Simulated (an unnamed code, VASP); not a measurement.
One calculation of La, two programs

Contents of INCAR:

```
SYSTEM = La
ALGO = Fast ; EDIFF = 1E-7
EDIFFG = -0.002 ; ENCUT = 600
GGA = RP ; IBRION = 2
ISIF = 3 ; ISMEAR = 0
LASPH = .TRUE. ; LCHARG = .FALSE.
LREAL = .FALSE. ; LWAVE = .FALSE.
NELM = 100 ; NSW = 100
PREC = Accurate ; SIGMA = 0.1
```

KPOINTS

```
k-points
0
G
  12 12 4
  0 0 0
```

The input POSCAR:

```
La
1.0
    3.7963115000      0.0000000000      0.0000000000
   -1.8981557500      3.2877022000      0.0000000000
    0.0000000000      0.0000000000     12.0412575300
La
4
Direct
    0.0000000000      0.0000000000      0.0000000000
    0.0000000000      0.0000000000      0.5000000000
    0.3333333300      0.6666666700      0.2500000000
    0.6666666700      0.3333333300      0.7500000000
```

Input for the unnamed code:

```yaml
crystal:
  lattice:
    - [3.7963115, 0.0, 0.0]
    - [-1.89815575, 3.2877022, 0.0]
    - [0.0, 0.0, 12.04125753]
  atoms:
    - { symbol: La, position: [0.0, 0.0, 0.0] }
    - { symbol: La, position: [0.0, 0.0, 0.5] }
    - { symbol: La, position: [0.33333333, 0.66666667, 0.25] }
    - { symbol: La, position: [0.66666667, 0.33333333, 0.75] }
basis:
  ecutwfc: 420
kpoints:
  mp_grid: { grid: [12, 12, 4] }
hamiltonian:
  xc: rpbe
  pseudopotentials: { kind: paw, paw: { folder: soft_1 } }
scf:
  occupations: { method: gaussian, width: 0.1 }
output:
  forces: true
  stress: true
  eigenvalues: true
relax:
  adjacent_minimum: "off"
  f_tol: 0.002
  max_steps: 80
  cell: { stress_tol: 0.02 }
```

Alike in both runs: task relaxation of cell and atoms; functional RPBE; k mesh 12 × 12 × 4; occupations gaussian, width 0.1 eV; no spin polarisation.

```csv
,VASP,unnamed code
version,VASP 6.6.1,unnamed code
potentials or method,"VASP PAW PBE potentials, release 64 (La)","scalar-relativistic, plane waves, PAW"
plane-wave cutoff (eV),600,420
valence electrons in the cell,44,44
```

|  | VASP | unnamed code | unnamed code less VASP |
| --- | --- | --- | --- |
| gap on the k mesh at the Fermi level, each at its own relaxed structure (eV) | none | none | - |
| relaxed volume (Å³/atom) | 39.17 | 39.10 | -0.068 |
| relaxed length of the cell vector where the two differ most in proportion (Å) | 12.327 | 12.320 | -0.0072 |

VASP's potentials were made for PBE, not for RPBE. A gap of «none» marks a metal or a gap that the smearing closes.

Neither program's run includes spin-orbit coupling.

Cost of the runs:

- unnamed code: 21 s of wall time on 5 threads of an Intel Xeon at 2.3 GHz, started by `dft run input.yaml --threads 5 --pin off --max-ram 6144MiB --backend cpu --events-out ev --progress --plain --runs-dir out`.

Each time is that of a single run on a shared host, so it is rough. The unnamed code's time covers its whole relaxation, of 5 steps. The unnamed code was a development build.
